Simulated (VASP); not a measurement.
Input of a VASP 6.6.1 run:

The input INCAR:

```
SYSTEM = Ti
ALGO     = Normal         ! electronic algorithm
EDIFF    = 1E-6           ! SCF threshold, eV
ENCUT    = 520            ! plane-wave cutoff, eV
GGA      = PE             ! functional
ISIF     = 2              ! what is computed and relaxed
ISMEAR   = 0              ! smearing method
IVDW     = 12             ! dispersion correction
LASPH    = .TRUE.         ! aspherical terms in the spheres
LCHARG   = .FALSE.        ! write CHGCAR
LREAL    = .FALSE.        ! projectors in reciprocal space
LWAVE    = .FALSE.        ! write WAVECAR
NBANDS   = 32             ! bands
NELM     = 60             ! most SCF steps
PREC     = Accurate       ! precision mode
SIGMA    = 0.1            ! smearing width, eV
```

File KPOINTS:

```
k-points
0
G
  6 6 2
  0 0 0
```

The input POSCAR:

```
Ti
1.0
    2.8746200719      0.0000000000      0.0000000000
   -1.4373100359      2.4894940085      0.0000000000
    0.0000000000      0.0000000000      9.2543453723
Ti
4
Direct
    0.0000000000      0.0000000000      0.0000000000
    0.3333333333      0.6666666667      0.2500000000
    0.0000000000      0.0000000000      0.5000000000
    0.6666666667      0.3333333333      0.7500000000
```

Potentials or basis: VASP PAW PBE potentials, release 64 (Ti_sv).

Run with:

```console
$ cat potpaw_PBE.64/Ti_sv/POTCAR > POTCAR
$ mpirun -np 1 vasp_std > vasp.out
```

(1) What does it give for the pressure?

(2) Estimate the dispersion energy per atom.

(3) What does it give for the band gap on the k mesh?

## Answers

(1) -0.4 GPa.

(2) -0.632 eV.

(3) zero (bands 24 and 25 overlap by 0.86 eV).

Caveat: the k points lie up to 0.42 Å⁻¹ apart, too coarse for converged energies and pressures of a metal.

Run time: the PBE+D3(BJ) single point behind this (4 atoms in its input) needed 76 s of wall time on one MPI rank of Intel Xeon 8259CL. The host was shared with other jobs, which can slow a run.
